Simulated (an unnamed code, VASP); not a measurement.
# One calculation of GePbSe2, two programs

POSCAR

```
GePbSe2
1.0
    4.1949806651      0.0000000000      0.0000000000
    0.0000000000      4.1949806651      0.0000000000
    0.0000000000      0.0000000000      5.9453812592
Ge Se Pb
1 2 1
Direct
    0.0000000000      0.0000000000      0.0000000000
    0.0000000000      0.0000000000      0.5000000000
    0.5000000000      0.5000000000      0.0000000000
    0.5000000000      0.5000000000      0.5000000000
```

Contents of INCAR.step1:

```
SYSTEM = GePbSe2
PREC = Accurate
ENCUT = 520
ISMEAR = -1
SIGMA = 0.02
LREAL = .False.
LASPH = .True.
NELM = 150
ISPIN = 2
MAGMOM = 0 0 0 0
NBANDS = 32
GGA = PE
ALGO = Normal
EDIFF = 1E-4
LWAVE = .True.
LCHARG = .False.
```

The input INCAR.step2:

```
SYSTEM = GePbSe2
PREC = Accurate
ENCUT = 520
EDIFF = 1E-7
ISMEAR = -1
SIGMA = 0.02
LREAL = .False.
LASPH = .True.
NELM = 150
ALGO = Normal
ISIF = 2
LWAVE = .False.
LCHARG = .False.
ISPIN = 2
MAGMOM = 0 0 0 0
LORBIT = 11
METAGGA = R2SCAN
LMIXTAU = .True.
NBANDS = 32
ISTART = 1
```

The input KPOINTS:

```
Automatic mesh
0
Gamma
  4 4 4
  0 0 0
```

Input for the unnamed code:

```yaml
crystal:
  lattice:
    - [4.1949806651, 0.0, 0.0]
    - [0.0, 4.1949806651, 0.0]
    - [0.0, 0.0, 5.9453812592]
  atoms:
    - { symbol: Ge, position: [0.0, 0.0, 0.0] }
    - { symbol: Se, position: [0.0, 0.0, 0.5] }
    - { symbol: Pb, position: [0.5, 0.5, 0.5] }
    - { symbol: Se, position: [0.5, 0.5, 0.0] }
kpoints:
  mp_grid: { grid: [4, 4, 4] }
hamiltonian:
  xc: r2scan
scf:
  occupations: { method: fermi_dirac, width: 0.02 }
  n_extra_bands: 5
  max_iter: 96
output:
  forces: true
  stress: true
  eigenvalues: true
magnetization:
  spin_polarized: true
  initial_magnetization: 0.5
```

Alike in both runs: task single point; functional r2SCAN; k mesh 4 × 4 × 4; occupations fermi-dirac, width 0.02 eV; collinear spin.

|  | VASP | unnamed code |
| --- | --- | --- |
| version | VASP 6.6.1 | unnamed code |
| potentials or method | VASP PAW PBE potentials, release 64 (Ge_d, Se, Pb_d) | plane waves |
| plane-wave cutoff (eV) | 520 | 500 |
| valence electrons in the cell | 40 | 60 |

|  | VASP | unnamed code | unnamed code less VASP |
| --- | --- | --- | --- |
| pressure (GPa) | -0.2 | -0.2 | 0.00 |
| net moment per atom (μB) | 0.00 | 0.00 | 0.000 |

VASP's potentials were made for PBE, not for r2SCAN. VASP's potentials hold 40 valence electrons a cell and the unnamed code's 60, so a difference there can come from the potentials and not from the codes. The unnamed code's warnings: moment headroom below auto, seeded moment not kept, stability check not made.

Neither program's run includes spin-orbit coupling.

How long it took:

- unnamed code: 11 s of wall time on 4 threads (processor not recorded), started by `dft run input.yaml --threads 4 --pin off --max-ram 3686MiB --backend cpu --events-out ev --progress --plain --runs-dir out`.

Each run was timed once on a host shared with other jobs, which can slow it. A run may also have computed things that aren't shown. The unnamed code was a development build.
